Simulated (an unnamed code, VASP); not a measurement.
# Ge in VASP and in the unnamed code

File INCAR:

```
SYSTEM = Ge
PREC = Accurate
ENCUT = 520
EDIFF = 1E-7
ISMEAR = -1
SIGMA = 0.05
LREAL = .FALSE.
LASPH = .TRUE.
NELM = 60
ALGO = Normal
ISIF = 2
LWAVE = .FALSE.
LCHARG = .FALSE.
GGA = PS
NBANDS = 66
```

The input KPOINTS:

```
regular mesh
0
G
  7 7 2
  0 0 0
```

Contents of POSCAR:

```
Ge
1.0
    4.0031158814      0.0200155794      0.0000000000
   -1.9842239405      3.4567922579      0.0000000000
    0.0000000000      0.0000000000     13.1567068600
Ge
8
Direct
    0.3333333333      0.6666666667      0.1559415700
    0.6666666667      0.3333333333      0.8440584300
    0.6666666667      0.3333333333      0.6559415700
    0.3333333333      0.6666666667      0.3440584300
    0.0000000000      0.0000000000      0.0931488400
    0.0000000000      0.0000000000      0.9068511600
    0.0000000000      0.0000000000      0.5931488400
    0.0000000000      0.0000000000      0.4068511600
```

Contents of input.yaml:

```yaml
crystal:
  lattice:
    - [4.0031158814, 0.0200155794, 0.0]
    - [-1.9842239405, 3.4567922579, 0.0]
    - [0.0, 0.0, 13.15670686]
  atoms:
    - { symbol: Ge, position: [0.3333333333, 0.6666666667, 0.15594157] }
    - { symbol: Ge, position: [0.6666666667, 0.3333333333, 0.84405843] }
    - { symbol: Ge, position: [0.6666666667, 0.3333333333, 0.65594157] }
    - { symbol: Ge, position: [0.3333333333, 0.6666666667, 0.34405843] }
    - { symbol: Ge, position: [0.0, 0.0, 0.09314884] }
    - { symbol: Ge, position: [0.0, 0.0, 0.90685116] }
    - { symbol: Ge, position: [0.0, 0.0, 0.59314884] }
    - { symbol: Ge, position: [0.0, 0.0, 0.40685116] }
hamiltonian:
  xc: pbesol
  pseudopotentials: { kind: paw }
kpoints:
  mp_grid: { grid: [7, 7, 2] }
scf:
  occupations: { method: fermi_dirac, width: 0.05 }
output:
  forces: true
  stress: true
  eigenvalues: true
  write_density: true
  write_potential: true
  elf: true
  volumetric_format: npy
```

Alike in both runs: task single point; functional PBEsol; k mesh 7 × 7 × 2; occupations fermi-dirac, width 0.05 eV; no spin polarisation.

|  | VASP | unnamed code |
| --- | --- | --- |
| version | VASP 6.6.1 | unnamed code |
| potentials or method | VASP PAW PBE potentials, release 64 (Ge_d) | unnamed-code PAW |
| plane-wave cutoff (eV) | 520 | 420 |
| valence electrons in the cell | 112 | 112 |

The unnamed code gave:

| Quantity | Value |
| --- | --- |
| gap on the k mesh at the Fermi level (eV) | 0.03 |
| least direct gap on the mesh (eV) | 0.03 |
| pressure (GPa) | 0.0 |
| traceless stress, the component that is largest in VASP (GPa) | -0.67 |
| rms of the force components (eV/Å) | 0.042 |

**Question.** What did VASP give for the same quantities?

**Answer.** gap on the k mesh at the Fermi level (eV): 0.03; least direct gap on the mesh (eV): 0.03; pressure (GPa): -0.1; traceless stress, the component that is largest in VASP (GPa): -0.67; rms of the force components (eV/Å): 0.042.

VASP's potentials were made for PBE, not for PBEsol. Atom by atom the forces differ by 0.001 eV/Å (rms over components). The functional is the same, so the differences come from potentials, cutoffs and numerics.

Noted on the unnamed code's run: odd divisions of the mesh miss points on the zone boundary, where band edges often lie, so the gap on the mesh can be too wide.

Time and hardware:

|  | VASP | unnamed code |
| --- | --- | --- |
| wall time | not given | 9.9 s |
| run on | 1 core | 4 threads |
| processor | Intel Xeon Platinum 8488C (Sapphire Rapids) | Arm Neoverse V1 |
| launch command | `mpirun -np 1 vasp_std > vasp.out` | `dft run input.yaml --threads 4 --pin off --max-ram 11264MiB --backend cpu --events-out ev --progress --plain --runs-dir out` |

Each run was timed once on a shared host, so it is rough. A time includes anything else that the run computed. The unnamed code was a development build. These times show the scale of the cost.
